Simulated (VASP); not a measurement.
AgAs:

```
CELL_PARAMETERS angstrom
0.00000 2.83237 2.83237
2.83237 0.00000 2.83237
2.83237 2.83237 0.00000
ATOMIC_POSITIONS crystal
Ag 0.50000 0.50000 0.50000
As 0.00000 0.00000 0.00000
```

* Program: VASP 6.6.1
* Task: relaxation of cell and atoms
* Functional: r2SCAN
* Potentials or basis: VASP PAW PBE potentials, release 64 (Ag, As)
* Cutoff: 550 eV
* k mesh: 6 × 6 × 6
* Occupations: methfessel-paxton, width 0.0612 eV
* Spin: no spin polarisation
* Hubbard terms: Ag d U = 5.0 eV

At the start: pressure -8.1 GPa; volume 22.72 Å³/atom.

Problem. How do energy, volume and symmetry change on relaxing?

Solution. Over 3 steps the energy falls by 91.9 meV/atom and the volume is 19.62 Å³/atom (-13.6 %); space group Fm-3m (No. 225, to 0.1 Å) before and after.

The path:
| step | energy change (eV) | largest force (eV/Å) | pressure (GPa) | volume (Å³) |
| --- | --- | --- | --- | --- |
| 1 | 0.0000 | 0.0000 | -8.11 | 45.44 |
| 2 | -0.1774 | 0.0000 | 2.18 | 38.29 |
| 3 | -0.1838 | 0.0000 | 0.03 | 39.24 |

Final structure:
```
CELL_PARAMETERS angstrom
0.00000 2.69717 2.69717
2.69717 0.00000 2.69717
2.69717 2.69717 0.00000
ATOMIC_POSITIONS crystal
Ag 0.50000 0.50000 0.50000
As 0.00000 0.00000 0.00000
```

Caveat: the PAW data sets were made with another functional, which shifts forces and pressure a little; U without spin polarisation on a metal has little footing; the U is typed as a test and isn't derived for this compound.

Timing: the r2SCAN+U cell relaxation behind this (2 atoms in its input) took 2.7 min (wall time) on one MPI rank of Intel Xeon (Emerald Rapids). The command was `mpirun -np 1 vasp_std > vasp.out`. The host was shared with other jobs, which can slow a run.
